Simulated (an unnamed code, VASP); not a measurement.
**TiSi2 in VASP and in the unnamed code**

```xyz
6
Lattice="0.0000 3.4328 3.4328 3.4328 0.0000 3.4328 3.4328 3.4328 0.0000" Properties=species:S:1:pos:R:3 pbc="T T T"
Ti    3.4328    3.4328    3.4328
Ti    5.1492    5.1492    5.1492
Si    0.8582    0.8582    0.8582
Si    0.8582    2.5746    2.5746
Si    2.5746    2.5746    0.8582
Si    2.5746    0.8582    2.5746
```

Alike in both runs: functional r2SCAN; k mesh 10 × 10 × 10; occupations gaussian, width 0.1 eV; no spin polarisation.

The unnamed code relaxed the structure, and its values are those at the end. VASP's run is a single point on that final structure, the one shown.

|  | VASP | unnamed code |
| --- | --- | --- |
| version | VASP 6.6.1 | unnamed code |
| potentials or method | VASP PAW PBE potentials, release 64 (Ti_sv, Si) | scalar-relativistic, plane waves, PAW |
| plane-wave cutoff (eV) | 520 | 500 |
| valence electrons in the cell | 40 | 40 |

|  | VASP | unnamed code | unnamed code less VASP |
| --- | --- | --- | --- |
| gap on the k mesh at the Fermi level (eV) | none | none | - |
| pressure (GPa) | 0.3 | 0.0 | -0.26 |

VASP's potentials were made for PBE, not for r2SCAN. A gap of «none» marks a metal or a gap that the smearing closes.

How long it took:

|  | VASP | unnamed code |
| --- | --- | --- |
| wall time | not given | 52 s |
| run on | 1 core | 1 thread |
| processor | Intel Xeon Platinum 8259CL (Skylake/Cascade Lake) | Arm Neoverse V2 |
| launch command | `mpirun -np 1 vasp_std > vasp.out` | `dft run input.yaml --threads 1 --pin off --max-ram 3072MiB --backend cpu --events-out ev --progress --plain --runs-dir out` |

Each time is that of a single run on a host shared with other jobs, which can slow it. The unnamed code's time covers its whole relaxation, of 4 steps. The unnamed code was a development build. These times show the scale of the cost.
